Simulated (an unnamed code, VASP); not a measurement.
# One calculation of CdTe, two programs

INCAR

```
SYSTEM = CdTe
PREC = Accurate
ENCUT = 500
EDIFF = 1E-6
ISMEAR = 0
SIGMA = 0.05
LREAL = .False.
LASPH = .True.
NELM = 120
ALGO = Normal
ISIF = 2
LWAVE = .False.
LCHARG = .False.
GGA = PS
NBANDS = 16
GGA_COMPAT = .False.
```

The input KPOINTS:

```
Automatic mesh
0
Gamma
  8 8 8
  0 0 0
```

POSCAR

```
CdTe
1.0
    0.0000000000      3.2178757591      3.2178757591
    3.2178757591      0.0000000000      3.2178757591
    3.2178757591      3.2178757591      0.0000000000
Cd Te
1 1
Direct
   -0.0054240503      0.0054240503     -0.0054240503
    0.7547785203      0.7452214797      0.7547785203
```

Input for the unnamed code:

```yaml
crystal:
  lattice:
    - [0.0, 3.2178757591, 3.2178757591]
    - [3.2178757591, 0.0, 3.2178757591]
    - [3.2178757591, 3.2178757591, 0.0]
  atoms:
    - { symbol: Cd, position: [-0.0054240503, 0.0054240503, -0.0054240503] }
    - { symbol: Te, position: [0.7547785203, 0.7452214797, 0.7547785203] }
basis:
  ecutwfc: 420
kpoints:
  mp_grid: { grid: [8, 8, 8] }
hamiltonian:
  xc: pbesol
  pseudopotentials: { kind: paw, paw: { folder: soft_1 } }
scf:
  occupations: { method: gaussian, width: 0.05 }
output:
  forces: true
  stress: true
  eigenvalues: true
```

Change from the starting cell: mode 6 frozen in at -0.035 Å, equal normal strain along x, y and z -0.0083.

Alike in both runs: task single point; functional PBEsol; k mesh 8 × 8 × 8; occupations gaussian, width 0.05 eV; no spin polarisation.

|  | VASP | unnamed code |
| --- | --- | --- |
| version | VASP 6.6.1 | unnamed code |
| potentials or method | VASP PAW PBE potentials, release 64 (Cd, Te), cutoff 500 eV | scalar-relativistic, plane waves, PAW |
| valence electrons in the cell | 18 | 36 |

```tsv
	VASP	unnamed code	unnamed code less VASP
gap on the k mesh at the Fermi level (eV)	0.68	0.68	-0.004
least direct gap on the mesh (eV)	0.68	0.68	-0.004
pressure (GPa)	1.3	1.2	-0.17
traceless stress, the component that is largest in VASP (GPa)	1.07	1.04	-0.026
rms of the force components (eV/Å)	0.184	0.181	-0.0036
```

VASP's potentials were made for PBE, not for PBEsol, and the unnamed code warns of the same on its side. Atom by atom the forces differ by 0.004 eV/Å (rms over components). VASP's potentials hold 18 valence electrons a cell and the unnamed code's 36, so a difference there can come from the potentials and not from the codes.

Spin-orbit coupling is off throughout.

Run times:

- unnamed code: 3.9 s of wall time on 1 thread of an AMD EPYC 9R45 (Zen 5), started by `dft run input.yaml --threads 1 --pin off --max-ram 2048MiB --backend cpu --events-out ev --progress --plain --runs-dir out`.

Each run was timed once on a shared host, so it is rough. A time includes anything else that the run computed. The unnamed code was a development build. These times show the scale of the cost.
